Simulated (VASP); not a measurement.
A run of VASP 6.6.1 is set up as follows.

File INCAR:

```
PREC     = Accurate       # precision mode
ENCUT    = 520            # plane-wave cutoff, eV
EDIFF    = 1E-6           # SCF threshold, eV
ISMEAR   = 1              # smearing method
SIGMA    = 0.05           # smearing width, eV
LREAL    = F              # projectors in reciprocal space
LASPH    = T              # aspherical terms in the spheres
NELM     = 100            # most SCF steps
ALGO     = Normal         # electronic algorithm
ISIF     = 2              # what is computed and relaxed
LWAVE    = F              # write WAVECAR
LCHARG   = F              # write CHGCAR
GGA      = PE             # functional
IVDW     = 13             # dispersion correction
NBANDS   = 30             # bands
```

KPOINTS

```
regular mesh
0
Gamma
  4 4 4
```

POSCAR

```
BiPt3
1.0
    4.2532400000      0.0263300000     -0.0335900000
    0.0263300000      4.1907800000     -0.0181900000
   -0.0335900000     -0.0181900000      4.1584400000
Bi Pt
1 3
Direct
    0.9300000000      0.9932400000      0.9601700000
    0.0016105557      0.4843541235      0.5018675717
    0.5310400000      0.0087000000      0.5046500000
    0.5212500000      0.5225600000      0.0232200000
```

Potentials or basis: VASP PAW PBE potentials, release 64 (Bi_d, Pt).

Run with:

```sh
$ cat potpaw_PBE.64/Bi_d/POTCAR potpaw_PBE.64/Pt/POTCAR > POTCAR
$ mpirun -np 1 vasp_std > vasp.out
```

Problem. Predict the pressure.

Solution. -0.3 GPa.

Problem. What does it give for the dispersion energy per atom?

Solution. -0.692 eV.

Problem. Estimate the largest force.

Solution. 3.151 eV/Å.

Stress tensor (GPa, compression positive):
```
-0.34  2.10  4.07
 2.10 -1.80 -0.74
 4.07 -0.74  1.30
```

Caveat: the k points lie up to 0.38 Å⁻¹ apart; pairwise dispersion overbinds metals, which lowers pressure and volume; forces of over 1 eV/Å act on the atoms, so gaps and moduli don't describe the material at rest.

Run time: the PBE+D4 single point behind this (4 atoms in its input) needed 23 s of wall time on one MPI rank of Intel Xeon 6975P-C (Granite Rapids). The host was shared with other jobs, which can slow a run.
